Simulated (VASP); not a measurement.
## GaAs: single point with LDA

The system is GaAs, a slab with vacuum.

```
Ga As
1.0
     3.77000    0.00000    0.00000
    -1.88500    3.26492    0.00000
     0.00000    0.00000   28.00000
Ga As
1 1
Direct
  0.33333 0.66667 0.51020
  0.66667 0.33333 0.48980
```

- Program: VASP 6.6.1
- Task: single point
- Functional: LDA
- Potentials or basis: VASP PAW LDA potentials, release 64 (Ga_d, As)
- Cutoff: 400 eV
- k mesh: 12 × 12 × 1
- Occupations: gaussian, width 0.02 eV
- Spin: no spin polarisation
- Dipole correction: yes
- Further INCAR settings: ALGO = Normal; EDIFF = 1e-06; NBANDS = 16; NELMDL = -8

```json
{
  "Largest force": "0.394 eV/Å",
  "Band gap on the k mesh": "1.61 eV (least direct gap 1.87 eV)"
}
```

Forces on the atoms (eV/Å):
```
Ga   0.000  0.000  0.394
As   0.000  0.000 -0.394
```

Levels at points of the mesh, in eV from the valence-band top:
```tsv
k point	band 5	band 6	band 7	band 8	band 9	band 10	band 11	band 12	band 13	band 14
(0.00, 0.00, 0.00)	-14.67	-12.14	-3.11	0.00	0.00	2.11	3.28	4.79	5.07	5.35
(0.50, 0.00, 0.00)	-14.64	-10.21	-6.70	-1.84	-0.86	1.63	2.73	6.35	7.21	8.16
```

It took 120 s on 1 thread of Intel Xeon 8481C, with other jobs on the host, peak memory 0.32 GiB.
